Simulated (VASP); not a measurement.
Input of a VASP 6.6.1 run:

INCAR

```
SYSTEM = Nd2BeCl
PREC = Accurate ; ENCUT = 600
EDIFF = 1E-7 ; ISMEAR = 0
SIGMA = 0.2 ; LREAL = .False.
LASPH = .True. ; NELM = 200
ALGO = Normal ; ISIF = 3
LWAVE = .False. ; LCHARG = .False.
GGA = PE ; IBRION = 2
NSW = 36 ; EDIFFG = -0.08
GGA_COMPAT = .False. ; NELMIN = 4
LMAXMIX = 6
```

KPOINTS

```
regular mesh
0
Gamma
  4 4 5
  0 0 0
```

POSCAR

```
Nd2BeCl
1.0
    2.8558603900     -4.0346652800      0.0000000000
    2.8558603900      4.0346652800      0.0000000000
    0.0000000000      0.0000000000      4.1976798900
Nd Be Cl
2 1 1
Direct
    0.7020468800      0.2979531200      0.0000000000
    0.2979531200      0.7020468800      0.0000000000
    0.5000000000      0.5000000000      0.5000000000
    0.0000000000      0.0000000000      0.0000000000
```

Potentials or basis: VASP PAW PBE potentials, release 64 (Nd_3, Be, Cl), 4f in core.

Launch:

```bash
$ cat potpaw_PBE.64/Nd_3/POTCAR potpaw_PBE.64/Be/POTCAR potpaw_PBE.64/Cl/POTCAR > POTCAR
$ mpirun -np 1 vasp_std > vasp.out
```

Question: Estimate the band gap on the k mesh.

Answer: Zero (an odd number of electrons rules out a gap without spin polarisation).

Question: What does it give for the space group after relaxing (to 0.1 Å)?

Answer: Cmmm (No. 65).

Question: What does it give for the relaxed volume?

Answer: 32.53 Å³/atom.

Question: Estimate the relaxed cell.

Answer: a = 6.286 Å, b = 6.286 Å, c = 3.475 Å, α = 90.00°, β = 90.00°, γ = 108.67°.

Stress tensor (GPa, compression positive):
```
-0.07  0.00  0.00
 0.00  0.13  0.00
 0.00  0.00  0.18
```

Caveat: the volume moved by over 15 % at a fixed basis, so the end points are rough; spin-orbit coupling is left out, which moves the levels of the heavy elements; the 4f electrons are frozen in the core, so they carry no moment and show no levels; the run has no spin polarisation. Spin polarisation is off, so any magnetic state and its effect on volume and gap are missing.

Run time: the PBE cell relaxation behind this (4 atoms in its input) needed 23 min of wall time on one MPI rank of AMD EPYC 7R43 (Zen 3). The host was shared, so the time is rough.
